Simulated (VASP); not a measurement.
Wanted: the native input for a VASP 6.6.1 run.

| Property | Result |
| --- | --- |
| Task | single point |
| Functional | r2SCAN |
| Dispersion | rVV10 |
| Potentials or basis | VASP PAW PBE potentials, release 64 (P) |
| Cutoff | 550 eV |
| k mesh | 8 × 8 × 8 |
| Occupations | gaussian, width 0.1 eV |
| Spin | no spin polarisation |
| Dipole correction | no |
| Further INCAR settings | ALGO = Normal; EDIFF = 1e-06; NBANDS = 8 |

P:

```
P
1.0
    -1.61180    1.61180    1.61180
     1.61180   -1.61180    1.61180
     1.61180    1.61180   -1.61180
P
1
Direct
  0.00000 0.00000 0.00000
```

This isn't the form of P at room conditions, which is orthorhombic.

One way to write it, as run:

POSCAR

```
P
1.0
   -1.6117973500      1.6117973500      1.6117973500
    1.6117973500     -1.6117973500      1.6117973500
    1.6117973500      1.6117973500     -1.6117973500
P
1
Direct
    0.0000000000      0.0000000000      0.0000000000
```

INCAR.step1

```
PREC = Accurate
ENCUT = 550
ISMEAR = 0
SIGMA = 0.1
LREAL = False
LASPH = True
NELM = 120
NBANDS = 8
GGA = PE
ALGO = Normal
EDIFF = 1E-5
LWAVE = True
LCHARG = False
GGA_COMPAT = False
```

INCAR.step2

```
PREC = Accurate
ENCUT = 550
EDIFF = 1E-6
ISMEAR = 0
SIGMA = 0.1
LREAL = False
LASPH = True
NELM = 120
ALGO = Normal
ISIF = 2
LWAVE = False
LCHARG = False
METAGGA = R2SCAN
LMIXTAU = True
LUSE_VDW = True
IVDW_NL = 2
BPARAM = 11.95
CPARAM = 0.0093
NBANDS = 8
ISTART = 1
GGA_COMPAT = False
```

KPOINTS

```
Automatic mesh
0
Gamma
  8 8 8
```

Potentials or basis: VASP PAW PBE potentials, release 64 (P).

Command:

```bash
$ cat potpaw_PBE.64/P/POTCAR > POTCAR
$ cp INCAR.step1 INCAR
$ mpirun -np 1 vasp_std > vasp.out
$ cp INCAR.step2 INCAR
$ mpirun -np 1 vasp_std > vasp.out
```

It gave:

The pressure is -12.3 GPa. The band gap on the k mesh is zero (an odd number of electrons rules out a gap without spin polarisation).

Caveat: the cell stands under tension; the PAW data sets were made with another functional, which shifts forces and pressure a little; an odd number of electrons without spin polarisation forces a metal; a magnetic or distorted state may lie lower.

It took 28 s on 1 thread of Intel Xeon 8481C, on a shared host, peak memory 0.2 GiB.
